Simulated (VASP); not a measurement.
# KBe2 (P6/mmm) in VASP: a series of runs, part 2 of 2

VASP 6.6.1. Earlier steps stand in the parts before.

## 4. Relaxation of cell and atoms, PBE

This run uses another cell than the first one, of 22.84 Å³/atom.

File INCAR:

```
SYSTEM = KBe2
PREC     = Accurate       ! precision mode
ENCUT    = 600            ! plane-wave cutoff, eV
EDIFF    = 1E-7           ! SCF threshold, eV
ISMEAR   = 0              ! smearing method
SIGMA    = 0.1            ! smearing width, eV
LREAL    = .False.        ! projectors in reciprocal space
LASPH    = .True.         ! aspherical terms in the spheres
NELM     = 120            ! most SCF steps
ALGO     = Normal         ! electronic algorithm
ISIF     = 3              ! what is computed and relaxed
LWAVE    = .False.        ! write WAVECAR
LCHARG   = .False.        ! write CHGCAR
GGA      = PE             ! functional
IBRION   = 2              ! ionic algorithm
NSW      = 90             ! ionic steps
EDIFFG   = -0.04          ! ionic threshold
GGA_COMPAT= .False.      
NELMIN   = 4
```

File KPOINTS:

```
Automatic mesh
0
Gamma
  6 6 4
  0 0 0
```

File POSCAR:

```
KBe2
1.0
    3.9687532600      0.0000000000      0.0000000000
   -1.9843766300      3.4370411445      0.0000000000
    0.0000000000      0.0000000000      5.0238679951
K Be
1 2
Direct
    0.0000000000      0.0000000000      0.5000000000
    0.3333333333      0.6666666667      0.0000000000
    0.6666666667      0.3333333333      0.0000000000
```

Potentials or basis: VASP PAW PBE potentials, release 64 (K_sv, Be).

The run is started by

```sh
$ cat potpaw_PBE.64/K_sv/POTCAR potpaw_PBE.64/Be/POTCAR > POTCAR
$ mpirun -np 1 vasp_std > vasp.out
```

OUTCAR:

```text
SYSTEM = KBe2
   PREC = Accurate
   ENCUT = 600
   EDIFF = 1E-7
   ISMEAR = 0
   LREAL = .False.
   LASPH = .True.
   NELM = 120
   ISIF = 3
   GGA = PE
   IBRION = 2
   NSW = 90
   EDIFFG = -0.04
   NELMIN = 4

 ion  position               nearest neighbor table
   1  0.000  0.000  0.500-
   2  0.333  0.667  0.000-   3 2.29   3 2.29   3 2.29
   3  0.667  0.333  0.000-   2 2.29   2 2.29   2 2.29

  LATTYP: Found a hexagonal cell.
 ALAT       =     3.9687532600
 C/A-ratio  =     1.2658554629

  Lattice vectors:

 A1 = (   3.9687532600,   0.0000000000,   0.0000000000)
 A2 = (  -1.9843766300,   3.4370411445,   0.0000000000)
 A3 = (   0.0000000000,   0.0000000000,   5.0238679951)

Analysis of symmetry for initial positions (statically):
=====================================================================
 Subroutine PRICEL returns:
 Original cell was already a primitive cell.

 Routine SETGRP: Setting up the symmetry group for a
 hexagonal supercell.

 Subroutine GETGRP returns: Found 24 space group operations
 (whereof 24 operations were pure point group operations)
 out of a pool of 24 trial point group operations.

The static configuration has the point symmetry D_6h.

Analysis of symmetry for dynamics (positions and initial velocities):
=====================================================================
 Subroutine PRICEL returns:
 Original cell was already a primitive cell.

 Routine SETGRP: Setting up the symmetry group for a
 hexagonal supercell.

 Subroutine GETGRP returns: Found 24 space group operations
 (whereof 24 operations were pure point group operations)
 out of a pool of 24 trial point group operations.

The dynamic configuration has the point symmetry D_6h.

 Subroutine INISYM returns: Found 24 space group operations
 (whereof 24 operations are pure point group operations),
 and found     1 'primitive' translations

----------------------------------------------------------------------------------------

                                     Primitive cell

  volume of cell :      68.5294

  direct lattice vectors                    reciprocal lattice vectors
     3.968753260  0.000000000  0.000000000     0.251968297  0.145473964  0.000000000
    -1.984376630  3.437041145  0.000000000     0.000000000  0.290947928  0.000000000
     0.000000000  0.000000000  5.023867995     0.000000000  0.000000000  0.199049816

  length of vectors
     3.968753260  3.968753260  5.023867995     0.290947928  0.290947928  0.199049816

  position of ions in fractional coordinates (direct lattice)
     0.000000000  0.000000000  0.500000000
     0.333333333  0.666666667  0.000000000
     0.666666667  0.333333333  0.000000000

  ion indices of the primitive-cell ions
   primitive index   ion index
                 1           1
                 2           2
                 3           3

----------------------------------------------------------------------------------------

 KPOINTS: Automatic mesh

Automatic generation of k-mesh.
 Grid dimensions read from file:
 generate k-points for:    6    6    4

 Generating k-lattice:

  Cartesian coordinates                     Fractional coordinates (reciprocal lattice)
     0.041994716  0.024245661  0.000000000     0.166666667 -0.000000000  0.000000000
     0.000000000  0.048491321  0.000000000     0.000000000  0.166666667  0.000000000
     0.000000000  0.000000000  0.049762454     0.000000000  0.000000000  0.250000000

  Length of vectors
     0.048491321  0.048491321  0.049762454

  Shift w.r.t. Gamma in fractional coordinates (k-lattice)
     0.000000000  0.000000000  0.000000000

 Subroutine IBZKPT returns following result:
 ===========================================

 Found     21 irreducible k-points:

 Following reciprocal coordinates:
            Coordinates               Weight
  0.000000  0.000000  0.000000      1.000000
  0.166667  0.000000  0.000000      6.000000
  0.333333  0.000000  0.000000      6.000000
  0.500000  0.000000  0.000000      3.000000
  0.166667  0.166667  0.000000      6.000000
  0.333333  0.166667  0.000000     12.000000
[... 13 lines left out ...]
  0.333333  0.166667  0.500000     12.000000
  0.333333  0.333333  0.500000      2.000000
   k-points           NKPTS =     21   k-points in BZ     NKDIM =     21   number of bands    NBANDS=     10
   number of dos      NEDOS =    301   number of ions     NIONS =      3
   total plane-waves  NPLWV =  40960
   dimension x,y,z NGX =    32 NGY =   32 NGZ =   40
   dimension x,y,z NGXF=    64 NGYF=   64 NGZF=   80
   ions per type =               1   2
   NGX,Y,Z   is equivalent  to a cutoff of  13.40, 13.40, 13.24 a.u.
   NGXF,Y,Z  is equivalent  to a cutoff of  26.81, 26.81, 26.47 a.u.
 SYSTEM =  KBe2
   PREC   = accura    normal or accurate (medium, high low for compatibility)
   ISTART =      0    job   : 0-new  1-cont  2-samecut
   ICHARG =      2    charge: 1-file 2-atom 10-const
   ISPIN  =      1    spin polarized calculation?
   LNONCOLLINEAR =      F non collinear calculations
   LSORBIT =      F    spin-orbit coupling
   LASPH  =      T    aspherical Exc in radial PAW
   ENCUT  =  600.0 eV  44.10 Ry    6.64 a.u.   7.93  7.93 10.03*2*pi/ulx,y,z
   NELM   =    120;   NELMIN=  4; NELMDL= -5     # of ELM steps
   EDIFF  = 0.1E-06   stopping-criterion for ELM
   LREAL  =      F    real-space projection
   EDIFFG = -.4E-01   stopping-criterion for IOM
   NSW    =     90    number of steps for IOM
   IBRION =      2    ionic relax: 0-MD 1-quasi-New 2-CG
   NFREE  =      1    steps in history (QN), initial steepest desc. (CG)
   ISIF   =      3    stress and relaxation
   ISYM   =      2    0-nonsym 1-usesym 2-fastsym
   POTIM  = 0.5000    time-step for ionic-motion
   TEBEG  =    0.0;   TEEND  =   0.0 temperature during run
   PSTRESS=    0.0 pullay stress
   NELECT =      13.0000    total number of electrons
   NUPDOWN=      -1.0000    fix difference up-down
   EMIN   =  10.00;   EMAX   =-10.00  energy-range for DOS
   EFERMI =   0.00;   METHOD = LEGACY
   ISMEAR =     0;   SIGMA  =   0.10  broadening in eV -4-tet -1-fermi 0-gaus
   EFERMI_NEDOS =   21; number of points for ismear=-14 and -15
   IALGO  =     38    algorithm
   IMIX   =      4    mixing-type and parameters
     AMIX     =   0.40;   BMIX     =  1.00
     AMIX_MAG =   1.60;   BMIX_MAG =  1.00
  volume/ion in A,a.u.               =      22.84       154.15
  Fermi-wavevector in a.u.,A,eV,Ry     =   0.940655  1.777580 12.038862  0.884831
  Thomas-Fermi vector in A             =   2.068088
   LORBIT       =      0    0 simple, 1 ext, 2 COOP (PROOUT), +10 PAW based schemes
   GGA     = PE    functional components
   LHFCALC =     F    Hartree Fock is set to
   AEXX    =    0.0000 exact exchange contribution
   IVDW    =     0    specifies the selected vdW correction
   LEPSILON=     F    determine dielectric tensor
   LRPA    =     F    only Hartree local field effects (RPA)
 conjugate gradient relaxation of ions
 non-spin polarized calculation
 Gauss-broadening in eV      SIGMA  =   0.10
  energy-cutoff  :      600.00
  volume of cell :       68.53
 maximum number of plane-waves:      2307
 NGX is ok and might be reduce to    32

--------------------------------------- Ionic step        1  -------------------------------------------

 number of electron      12.9999999 magnetization

 Free energy of the ion-electron system (eV)
  ---------------------------------------------------
  ext. energy  EPLUGINS =         0.00000000
  ---------------------------------------------------
  free energy    TOTEN  =        -5.69981489 eV

  energy without entropy =       -5.68441914  energy(sigma->0) =       -5.69211702

------------------------ aborting loop because EDIFF is reached ----------------------------------------

  FORCE on cell =-STRESS in cart. coord.  units (eV):
  Direction    XX          YY          ZZ          XY          YZ          ZX
  --------------------------------------------------------------------------------------
  -------------------------------------------------------------------------------------
  Total       -0.1626944     -0.1626944      0.3358622      0.0000000     -0.0000000      0.0000000
  in kB       -3.8036982     -3.8036982      7.8522606      0.0000000     -0.0000000      0.0000000
  external PRESSURE =       0.0816214 kB  Pullay stress =       0.0000000 kB
[... 170 lines left out ...]
  energy  without entropy=       -5.6713271999  energy(sigma->0) =       -5.67814139

--------------------------------------- Ionic step        6  -------------------------------------------

 number of electron      13.0000000 magnetization

 Free energy of the ion-electron system (eV)
  ---------------------------------------------------
  ext. energy  EPLUGINS =         0.00000000
  ---------------------------------------------------
  free energy    TOTEN  =        -5.71946712 eV

  energy without entropy =       -5.70162776  energy(sigma->0) =       -5.71054744

 E-fermi :   1.1945     XC(G=0):  -7.9150

 val. band max:        1.1817968645   @ k =   0.1667   0.1667   0.0000
 cond. band min:       1.2159763428   @ k =   0.1667   0.1667   0.2500
 fundamental gap:      0.0341794783
 Fermi energy:         1.1944740724

 k-point     1 :       0.0000    0.0000    0.0000
  band No.  band energies     occupation
      1     -29.5425      2.00000
      2     -12.9720      2.00000
      3     -12.9473      2.00000
      4     -12.9473      2.00000
      5      -4.3588      2.00000
      6       0.7832      2.00000
      7       2.6853      0.00000
      8       3.5732      0.00000
      9       3.5732      0.00000
     10       7.7284      0.00000
[... 288 lines left out ...]
  FREE ENERGIE OF THE ION-ELECTRON SYSTEM (eV)
  ---------------------------------------------------
  free  energy   TOTEN  =        -5.7194671177 eV

  energy  without entropy=       -5.7016277611  energy(sigma->0) =       -5.71054744

 reached required accuracy - stopping structural energy minimisation
```

It took 33 s on 1 thread of Intel Xeon 8481C, shared host; peak memory 0.21 GiB.

Results:

```yaml
Free_energy: -5.7195 eV
Relaxed_volume: 22.82 Å³/atom
Relaxed_cell: a = 3.849 Å, b = 3.849 Å, c = 5.336 Å, α = 90.00°, β = 90.00°, γ = 120.00°
Space_group_after_relaxing_to_0.1_Å: P6/mmm (No. 191)
Energy_gained_by_relaxing: 6.6 meV/atom
Ionic_steps: 6
Pressure_after_relaxing: 0.2 GPa
Band_gap_on_the_k_mesh: zero (an odd number of electrons rules out a gap without spin polarisation)
```

The path:
```csv
step,energy change (eV),largest force (eV/Å),pressure (GPa),volume (Å³)
1,0.0000,0.0000,0.01,68.53
2,-0.0025,0.0000,0.04,68.54
3,-0.0084,0.0000,0.09,68.55
4,-0.0191,0.0000,0.15,68.50
5,0.0149,0.0000,0.46,68.10
6,-0.0197,0.0000,0.18,68.47
```

Final structure:
```
CELL_PARAMETERS angstrom
3.84949 0.00000 0.00000
-1.92475 3.33376 0.00000
0.00000 0.00000 5.33552
ATOMIC_POSITIONS crystal
K 0.00000 0.00000 0.50000
Be 0.33333 0.66667 0.00000
Be 0.66667 0.33333 0.00000
```

## 5. The runs side by side

| task | cell | k mesh | gap on the mesh (eV) | pressure (GPa) |
| --- | --- | --- | --- | --- |
| single point | a = 3.858, b = 3.858, c = 5.349 Å, angles 90.0, 90.0, 120.0°, 3 atoms | 6 × 6 × 4 | none | 0.0 |
| single point | a = 3.843, b = 3.843, c = 5.396 Å, angles 90.0, 90.0, 120.0°, 3 atoms | 12 × 12 × 10 | none | 0.1 |
| relaxation of cell and atoms | relaxed from a = 3.969, b = 3.969, c = 5.024 Å, angles 90.0, 90.0, 120.0°, 3 atoms | 6 × 6 × 4 | none | 0.2 |

Alike in all rows: level PBE; potentials or basis VASP PAW PBE potentials, release 64 (K_sv, Be); no spin polarisation; cutoff (eV) 600; smearing gaussian 0.1 eV.

Absolute energies hang on the potentials; compare differences alone.

The gap in the log of VASP goes by the Fermi energy; the results here count the filled bands.